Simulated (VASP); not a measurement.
A run of VASP 6.6.1:

File INCAR:

```
SYSTEM = Al
ALGO     = Normal         ! electronic algorithm
EDIFF    = 1E-6           ! SCF threshold, eV
ENCUT    = 400            ! plane-wave cutoff, eV
GGA      = PS             ! functional
GGA_COMPAT= .False.      
ISIF     = 2              ! what is computed and relaxed
ISMEAR   = 1              ! smearing method
LASPH    = .True.         ! aspherical terms in the spheres
LCHARG   = .False.        ! write CHGCAR
LREAL    = .False.        ! projectors in reciprocal space
LWAVE    = .False.        ! write WAVECAR
NBANDS   = 14             ! bands
NELM     = 120            ! most SCF steps
NELMDL   = -8           
PREC     = Accurate       ! precision mode
SIGMA    = 0.1            ! smearing width, eV
```

File KPOINTS:

```
k-points
0
Gamma
  11 11 1
  0 0 0
```

File POSCAR:

```
Al
1.0
    2.8637824638      0.0000000000      0.0000000000
    1.4318912319      2.4801083646      0.0000000000
    0.0000000000      0.0000000000     23.5148057707
Al
4
Direct
    0.0000000000      0.0000000000      0.1063160000
    0.3333333300      0.3333333300      0.2057541400
    0.6661878400      0.6667217800      0.3023403500
   -0.0003285400     -0.0000776900      0.3996374800
```

Potentials or basis: VASP PAW PBE potentials, release 64 (Al).

Command:

```sh
$ cat potpaw_PBE.64/Al/POTCAR > POTCAR
$ mpirun -np 1 vasp_std > vasp.out
```

Hardware: 1 thread of Intel Xeon 8481C, on a shared host.

Q: How long does it take, and how much memory?

A: Run time: 3.8 min on 1 thread of Intel Xeon 8481C, with other jobs on the host, peak memory 0.27 GiB. Counts: scf iterations 27, k points 61.
